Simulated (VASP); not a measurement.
# Mg3Zn5O8 (an interface model) in VASP: notebook

Mg3Zn5O8 (an interface model) is run at these levels: PBEsol; tasks: single point.

Everything below comes from runs of VASP 6.6.1. Logs are shortened: lines on timing, memory, paths and dates and some standing lists are left out, and cuts for length are marked.

## Step 1: The cell of the first run

The cell holds layers of an interface, 16 atoms: a = 2.980 Å, b = 2.980 Å, c = 17.079 Å, α = 90.00°, β = 90.00°, γ = 90.00°.

## Step 2: Single point, PBEsol

Input file INCAR:

```
PREC     = Accurate       # precision mode
ENCUT    = 520            # plane-wave cutoff, eV
EDIFF    = 1E-6           # SCF threshold, eV
ISMEAR   = -1             # smearing method
SIGMA    = 0.05           # smearing width, eV
LREAL    = False          # projectors in reciprocal space
LASPH    = True           # aspherical terms in the spheres
NELM     = 120            # most SCF steps
ALGO     = Normal         # electronic algorithm
ISIF     = 2              # what is computed and relaxed
LWAVE    = False          # write WAVECAR
LCHARG   = False          # write CHGCAR
GGA      = PS             # functional
NBANDS   = 71             # bands
GGA_COMPAT= False
```

Input file KPOINTS:

```
Automatic mesh
0
Gamma
  6 6 1
```

Input file POSCAR:

```
Mg3Zn5O8
1.0
    2.1072020000      2.1072020000      0.0000000000
   -2.1072020000      2.1072020000      0.0000000000
    0.0000000000      0.0000000000     17.0795000000
O Mg Zn
8 3 5
Direct
    0.5000000000      0.5000000000      0.0000000000
    0.5000000000      0.5000000000      0.2467520000
    0.5000000000      0.5000000000      0.4961030000
    0.5000000000      0.5000000000      0.7480510000
    0.0000000000      0.0000000000      0.1233760000
    0.0000000000      0.0000000000      0.3701280000
    0.0000000000      0.0000000000      0.6220770000
    0.0000000000      0.0000000000      0.8740260000
    0.0000000000      0.0000000000      0.0000000000
    0.0000000000      0.0000000000      0.2467520000
    0.5000000000      0.5000000000      0.1233760000
    0.0000000000      0.0000000000      0.4961030000
    0.0000000000      0.0000000000      0.7480510000
    0.5000000000      0.5000000000      0.3701280000
    0.5000000000      0.5000000000      0.6220770000
    0.5000000000      0.5000000000      0.8740260000
```

Potentials or basis: VASP PAW PBE potentials, release 64 (O, Mg, Zn).

Run with:

```sh
> cat potpaw_PBE.64/O/POTCAR potpaw_PBE.64/Mg/POTCAR potpaw_PBE.64/Zn/POTCAR > POTCAR
> mpirun -np 1 vasp_std > vasp.out
```

OUTCAR:

```text
PREC = Accurate
   ENCUT = 520
   EDIFF = 1E-6
   ISMEAR = -1
   LREAL = False
   LASPH = True
   NELM = 120
   ISIF = 2
   GGA = PS

 ion  position               nearest neighbor table
   1  0.500  0.500  0.000-  11 2.11   9 2.11   9 2.11   9 2.11   9 2.11  16 2.15
   2  0.500  0.500  0.247-  11 2.11  14 2.11  10 2.11  10 2.11  10 2.11  10 2.11
   3  0.500  0.500  0.496-  12 2.11  12 2.11  12 2.11  12 2.11  15 2.15  14 2.15
   4  0.500  0.500  0.748-  13 2.11  13 2.11  13 2.11  13 2.11  15 2.15  16 2.15
   5  0.000  0.000  0.123-   9 2.11  10 2.11  11 2.11  11 2.11  11 2.11  11 2.11
   6  0.000  0.000  0.370-  10 2.11  14 2.11  14 2.11  14 2.11  14 2.11  12 2.15
   7  0.000  0.000  0.622-  15 2.11  15 2.11  15 2.11  15 2.11  12 2.15  13 2.15
   8  0.000  0.000  0.874-  16 2.11  16 2.11  16 2.11  16 2.11   9 2.15  13 2.15
   9  0.000  0.000  0.000-   5 2.11   1 2.11   1 2.11   1 2.11   1 2.11   8 2.15  11 2.98  11 2.98
                            11 2.98  11 2.98  16 3.01  16 3.01  16 3.01  16 3.01
  10  0.000  0.000  0.247-   5 2.11   6 2.11   2 2.11   2 2.11   2 2.11   2 2.11  11 2.98  14 2.98
                            14 2.98  11 2.98  14 2.98  11 2.98  11 2.98  14 2.98
  11  0.500  0.500  0.123-   1 2.11   2 2.11   5 2.11   5 2.11   5 2.11   5 2.11   9 2.98  10 2.98
                            10 2.98   9 2.98  10 2.98   9 2.98   9 2.98  10 2.98
  12  0.000  0.000  0.496-   3 2.11   3 2.11   3 2.11   3 2.11   7 2.15   6 2.15  15 3.01  15 3.01
                            15 3.01  15 3.01  14 3.01  14 3.01  14 3.01  14 3.01
  13  0.000  0.000  0.748-   4 2.11   4 2.11   4 2.11   4 2.11   7 2.15   8 2.15  15 3.01  15 3.01
                            15 3.01  15 3.01  16 3.01  16 3.01  16 3.01  16 3.01
  14  0.500  0.500  0.370-   2 2.11   6 2.11   6 2.11   6 2.11   6 2.11   3 2.15  10 2.98  10 2.98
                            10 2.98  10 2.98  12 3.01  12 3.01  12 3.01  12 3.01
  15  0.500  0.500  0.622-   7 2.11   7 2.11   7 2.11   7 2.11   3 2.15   4 2.15  12 3.01  13 3.01
                            13 3.01  12 3.01  13 3.01  12 3.01  12 3.01  13 3.01
  16  0.500  0.500  0.874-   8 2.11   8 2.11   8 2.11   8 2.11   1 2.15   4 2.15   9 3.01   9 3.01
                             9 3.01   9 3.01  13 3.01  13 3.01  13 3.01  13 3.01

  LATTYP: Found a simple tetragonal cell.
 ALAT       =     2.9800336471
 C/A-ratio  =     5.7313111269

  Lattice vectors:

 A1 = (   2.1072020000,   2.1072020000,   0.0000000000)
 A2 = (  -2.1072020000,   2.1072020000,   0.0000000000)
 A3 = (   0.0000000000,   0.0000000000,  17.0795000000)

Analysis of symmetry for initial positions (statically):
=====================================================================
 Subroutine PRICEL returns:
 Original cell was already a primitive cell.

 Routine SETGRP: Setting up the symmetry group for a
 simple tetragonal supercell.

 Subroutine GETGRP returns: Found  8 space group operations
 (whereof  8 operations were pure point group operations)
 out of a pool of 16 trial point group operations.

The static configuration has the point symmetry C_4v.

Analysis of symmetry for dynamics (positions and initial velocities):
=====================================================================
 Subroutine PRICEL returns:
 Original cell was already a primitive cell.

 Routine SETGRP: Setting up the symmetry group for a
 simple tetragonal supercell.

 Subroutine GETGRP returns: Found  8 space group operations
 (whereof  8 operations were pure point group operations)
 out of a pool of 16 trial point group operations.

The dynamic configuration has the point symmetry C_4v.

 Subroutine INISYM returns: Found  8 space group operations
 (whereof  8 operations are pure point group operations),
 and found     1 'primitive' translations

----------------------------------------------------------------------------------------

                                     Primitive cell

  volume of cell :     151.6762

  direct lattice vectors                    reciprocal lattice vectors
     2.107202000  2.107202000  0.000000000     0.237281476  0.237281476  0.000000000
    -2.107202000  2.107202000  0.000000000    -0.237281476  0.237281476  0.000000000
     0.000000000  0.000000000 17.079500000     0.000000000  0.000000000  0.058549723

  length of vectors
     2.980033647  2.980033647 17.079500000     0.335566681  0.335566681  0.058549723

  position of ions in fractional coordinates (direct lattice)
     0.500000000  0.500000000  0.000000000
     0.500000000  0.500000000  0.246752000
[... 41 lines left out ...]

 Generating k-lattice:

  Cartesian coordinates                     Fractional coordinates (reciprocal lattice)
     0.039546913  0.039546913  0.000000000     0.166666667  0.000000000  0.000000000
    -0.039546913  0.039546913  0.000000000     0.000000000  0.166666667  0.000000000
     0.000000000  0.000000000  0.058549723     0.000000000  0.000000000  1.000000000

  Length of vectors
     0.055927780  0.055927780  0.058549723

  Shift w.r.t. Gamma in fractional coordinates (k-lattice)
     0.000000000  0.000000000  0.000000000

 Subroutine IBZKPT returns following result:
 ===========================================

 Found     10 irreducible k-points:

 Following reciprocal coordinates:
            Coordinates               Weight
  0.000000  0.000000  0.000000      1.000000
  0.166667  0.000000  0.000000      4.000000
  0.333333  0.000000  0.000000      4.000000
  0.500000  0.000000  0.000000      2.000000
  0.166667  0.166667  0.000000      4.000000
  0.333333  0.166667  0.000000      8.000000
  0.500000  0.166667  0.000000      4.000000
  0.333333  0.333333  0.000000      4.000000
  0.500000  0.333333  0.000000      4.000000
  0.500000  0.500000  0.000000      1.000000
   k-points           NKPTS =     10   k-points in BZ     NKDIM =     10   number of bands    NBANDS=     71
   number of dos      NEDOS =    301   number of ions     NIONS =     16
   total plane-waves  NPLWV =  73728
   dimension x,y,z NGX =    24 NGY =   24 NGZ =  128
   dimension x,y,z NGXF=    48 NGYF=   48 NGZF=  256
   ions per type =               8   3   5
   NGX,Y,Z   is equivalent  to a cutoff of  13.39, 13.39, 12.46 a.u.
   NGXF,Y,Z  is equivalent  to a cutoff of  26.78, 26.78, 24.92 a.u.
 SYSTEM =  unknown system
   PREC   = accura    normal or accurate (medium, high low for compatibility)
   ISTART =      0    job   : 0-new  1-cont  2-samecut
   ICHARG =      2    charge: 1-file 2-atom 10-const
   ISPIN  =      1    spin polarized calculation?
   LNONCOLLINEAR =      F non collinear calculations
   LSORBIT =      F    spin-orbit coupling
   LASPH  =      T    aspherical Exc in radial PAW
   ENCUT  =  520.0 eV  38.22 Ry    6.18 a.u.   5.54  5.54 31.76*2*pi/ulx,y,z
   NELM   =    120;   NELMIN=  2; NELMDL= -5     # of ELM steps
   EDIFF  = 0.1E-05   stopping-criterion for ELM
   LREAL  =      F    real-space projection
   EDIFFG = 0.1E-04   stopping-criterion for IOM
   NSW    =      0    number of steps for IOM
   IBRION =     -1    ionic relax: 0-MD 1-quasi-New 2-CG
   NFREE  =      0    steps in history (QN), initial steepest desc. (CG)
   ISIF   =      2    stress and relaxation
   ISYM   =      2    0-nonsym 1-usesym 2-fastsym
   POTIM  = 0.5000    time-step for ionic-motion
   TEBEG  =    0.0;   TEEND  =   0.0 temperature during run
   PSTRESS=    0.0 pullay stress
   NELECT =     114.0000    total number of electrons
   NUPDOWN=      -1.0000    fix difference up-down
   EMIN   =  10.00;   EMAX   =-10.00  energy-range for DOS
   EFERMI =   0.00;   METHOD = LEGACY
   ISMEAR =    -1;   SIGMA  =   0.05  broadening in eV -4-tet -1-fermi 0-gaus
   EFERMI_NEDOS =   21; number of points for ismear=-14 and -15
   IALGO  =     38    algorithm
   IMIX   =      4    mixing-type and parameters
     AMIX     =   0.40;   BMIX     =  1.00
     AMIX_MAG =   1.60;   BMIX_MAG =  1.00
  volume/ion in A,a.u.               =       9.48        63.97
  Fermi-wavevector in a.u.,A,eV,Ry     =   1.488460  2.812782 30.143903  2.215514
  Thomas-Fermi vector in A             =   2.601492
   LORBIT       =      0    0 simple, 1 ext, 2 COOP (PROOUT), +10 PAW based schemes
   GGA     = PS    functional components
   LHFCALC =     F    Hartree Fock is set to
   AEXX    =    0.0000 exact exchange contribution
   IVDW    =     0    specifies the selected vdW correction
   LEPSILON=     F    determine dielectric tensor
   LRPA    =     F    only Hartree local field effects (RPA)
 non-spin polarized calculation
  energy-cutoff  :      520.00
  volume of cell :      151.68
 maximum number of plane-waves:      4135
 NGX is ok and might be reduce to    24

 number of electron     114.0000031 magnetization

 Free energy of the ion-electron system (eV)
  ---------------------------------------------------
  ext. energy  EPLUGINS =         0.00000000
  ---------------------------------------------------
  free energy    TOTEN  =       -84.93283972 eV

  energy without entropy =      -84.93283955  energy(sigma->0) =      -84.93283963

 E-fermi :   4.1760     XC(G=0): -12.1738

 val. band max:        3.4420005985   @ k =   0.5000   0.0000   0.0000
 cond. band min:       4.8312773918   @ k =   0.0000   0.0000   0.0000
 fundamental gap:      1.3892767934
 Fermi energy:         4.1760037745

 k-point     1 :       0.0000    0.0000    0.0000
  band No.  band energies     occupation
      1     -15.3470      2.00000
      2     -15.1267      2.00000
      3     -14.9621      2.00000
      4     -14.5277      2.00000
      5     -14.4664      2.00000
      6     -13.9826      2.00000
[... 709 lines left out ...]
     68      13.2329      0.00000
     69      13.6316      0.00000
 [bands above 69 left out]

------------------------ aborting loop because EDIFF is reached ----------------------------------------

  FORCE on cell =-STRESS in cart. coord.  units (eV):
  Direction    XX          YY          ZZ          XY          YZ          ZX
  --------------------------------------------------------------------------------------
  -------------------------------------------------------------------------------------
  Total        3.0240164      3.0240164      1.2341523      0.0000000     -0.0000000      0.0000000
  in kB       31.9431128     31.9431128     13.0365249      0.0000000     -0.0000000      0.0000000
  external PRESSURE =      25.6409169 kB  Pullay stress =       0.0000000 kB

 VOLUME and BASIS-vectors are now :
 -----------------------------------------------------------------------------
  energy-cutoff  :      520.00
  volume of cell :      151.68
      direct lattice vectors                 reciprocal lattice vectors
     2.107202000  2.107202000  0.000000000     0.237281476  0.237281476  0.000000000
    -2.107202000  2.107202000  0.000000000    -0.237281476  0.237281476  0.000000000
     0.000000000  0.000000000 17.079500000     0.000000000  0.000000000  0.058549723

 POSITION                                       TOTAL-FORCE (eV/Angst)
 -----------------------------------------------------------------------------------
      0.00000      2.10720      0.00000        -0.000000     -0.000000      0.256693
      0.00000      2.10720      4.21440        -0.000000     -0.000000     -0.439504
      0.00000      2.10720      8.47319         0.000000      0.000000     -0.025884
      0.00000      2.10720     12.77634        -0.000000     -0.000000      0.034490
      0.00000      0.00000      2.10720         0.000000      0.000000      0.006995
      0.00000      0.00000      6.32160         0.000000      0.000000     -0.104116
[... 8 lines left out ...]
      0.00000      2.10720     10.62476         0.000000     -0.000000     -0.006474
      0.00000      2.10720     14.92793         0.000000      0.000000     -0.067028
 -----------------------------------------------------------------------------------
    total drift:                                0.000000     -0.000000      0.000542

  FREE ENERGIE OF THE ION-ELECTRON SYSTEM (eV)
  ---------------------------------------------------
  free  energy   TOTEN  =       -84.9328397174 eV

  energy  without entropy=      -84.9328395464  energy(sigma->0) =      -84.93283963
```

Run time: 2.5 min. Hardware: 1 thread of Intel Xeon (Emerald Rapids), shared host; peak memory 0.3 GiB.

What came out:

```
Free energy            : -84.9328 eV
Pressure               : 2.6 GPa
Largest force          : 0.440 eV/Å
Band gap on the k mesh : 1.39 eV (least direct gap 2.75 eV)
```

Forces in eV/Å, atoms in the order of the input:
```
O    0.000  0.000  0.257
O    0.000  0.000 -0.440
O    0.000  0.000 -0.026
O    0.000  0.000  0.034
O    0.000  0.000  0.007
O    0.000  0.000 -0.104
O    0.000  0.000  0.007
O    0.000  0.000  0.267
Mg   0.000  0.000 -0.372
Mg   0.000  0.000  0.235
Mg   0.000  0.000 -0.008
Zn   0.000  0.000 -0.028
Zn   0.000  0.000  0.015
Zn   0.000  0.000  0.229
Zn   0.000  0.000 -0.006
Zn   0.000  0.000 -0.067
```

Caveat: the PAW data sets were made with another functional, which shifts forces and pressure a little.

(Continued in part 2 of 2.)
